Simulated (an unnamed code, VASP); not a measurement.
InO in VASP and in the unnamed code

POSCAR

```
InO
1.0
    3.4536140000      0.0000000000      0.0000000000
   -1.7268070000      2.9909170000      0.0000000000
    0.0000000000      0.0000000000     15.8771000000
In O
2 2
Direct
    0.6666666667      0.3333333333      0.5900210000
    0.6666666667      0.3333333333      0.4099790000
    0.0000000000      0.0000000000      0.6398670000
    0.0000000000      0.0000000000      0.3601330000
```

The input INCAR.step1:

```
SYSTEM = InO
PREC     = Accurate       ! precision mode
ENCUT    = 520            ! plane-wave cutoff, eV
EDIFF    = 1E-5           ! SCF threshold, eV
ISMEAR   = 0              ! smearing method
SIGMA    = 0.01           ! smearing width, eV
LREAL    = .FALSE.        ! projectors in reciprocal space
LASPH    = .TRUE.         ! aspherical terms in the spheres
NELM     = 120            ! most SCF steps
ALGO     = Normal         ! electronic algorithm
ISIF     = 2              ! what is computed and relaxed
LWAVE    = .TRUE.         ! write WAVECAR
LCHARG   = .FALSE.        ! write CHGCAR
NBANDS   = 27             ! bands
GGA      = PE             ! functional
GGA_COMPAT= .FALSE.
```

INCAR.step2

```
SYSTEM = InO
PREC     = Accurate       ! precision mode
ENCUT    = 520            ! plane-wave cutoff, eV
EDIFF    = 1E-6           ! SCF threshold, eV
ISMEAR   = 0              ! smearing method
SIGMA    = 0.01           ! smearing width, eV
LREAL    = .FALSE.        ! projectors in reciprocal space
LASPH    = .TRUE.         ! aspherical terms in the spheres
NELM     = 120            ! most SCF steps
ALGO     = Normal         ! electronic algorithm
ISIF     = 2              ! what is computed and relaxed
LWAVE    = .FALSE.        ! write WAVECAR
LCHARG   = .FALSE.        ! write CHGCAR
GGA      = PE             ! functional
LHFCALC  = .TRUE.         ! exact exchange
AEXX     = 0.15           ! exact-exchange fraction
PRECFOCK = Normal       
NBANDS   = 27             ! bands
ISTART   = 1            
GGA_COMPAT= .FALSE.
```

KPOINTS

```
regular mesh
0
G
  4 4 1
  0 0 0
```

Input for the unnamed code:

```yaml
crystal:
  lattice:
    - [3.453614, 0.0, 0.0]
    - [-1.726807, 2.990917, 0.0]
    - [0.0, 0.0, 15.8771]
  atoms:
    - { symbol: In, position: [0.6666666666666666, 0.3333333333333333, 0.590021] }
    - { symbol: In, position: [0.6666666666666666, 0.3333333333333333, 0.409979] }
    - { symbol: O, position: [0.0, 0.0, 0.639867] }
    - { symbol: O, position: [0.0, 0.0, 0.360133] }
basis:
  ecutwfc: 530.622031796766
  ecutrho_ratio: 4
kpoints:
  mp_grid:
    grid: [4, 4, 1]
hamiltonian:
  xc:
    exchange: pbe
    correlation: pbe
    exx:
      coeff: 0.15
scf:
  max_iter: 60
  n_extra_bands: 16
  self_checks: low
  mixing:
    algorithm: broyden
    beta: 0.1
  occupations:
    method: fixed
output:
  eigenvalues: true
```

Alike in both runs: task single point; functional PBE-based global hybrid with a share of 0.15 of exact exchange; k mesh 4 × 4 × 1; no spin polarisation.

|  | VASP | unnamed code |
| --- | --- | --- |
| version | VASP 6.6.1 | unnamed code |
| potentials or method | VASP PAW PBE potentials, release 64 (In_d, O), cutoff 520 eV | plane waves, PAW |
| occupations | gaussian, width 0.01 eV | fixed |
| valence electrons in the cell | 38 | 38 |

|  | VASP | unnamed code | unnamed code less VASP |
| --- | --- | --- | --- |
| gap on the k mesh at the Fermi level (eV) | 1.39 | 1.37 | -0.013 |

VASP's potentials were made for PBE, not for PBE-based global hybrid.

The k mesh is coarse, so the values compare programs but aren't converged.

Time and hardware:

- unnamed code: 39 s of wall time on 1 thread of an Arm Neoverse V1.

Each time is that of a single run on a host shared with other jobs, which can slow it. A time includes anything else that the run computed. The unnamed code was a development build. These times show the scale of the cost.
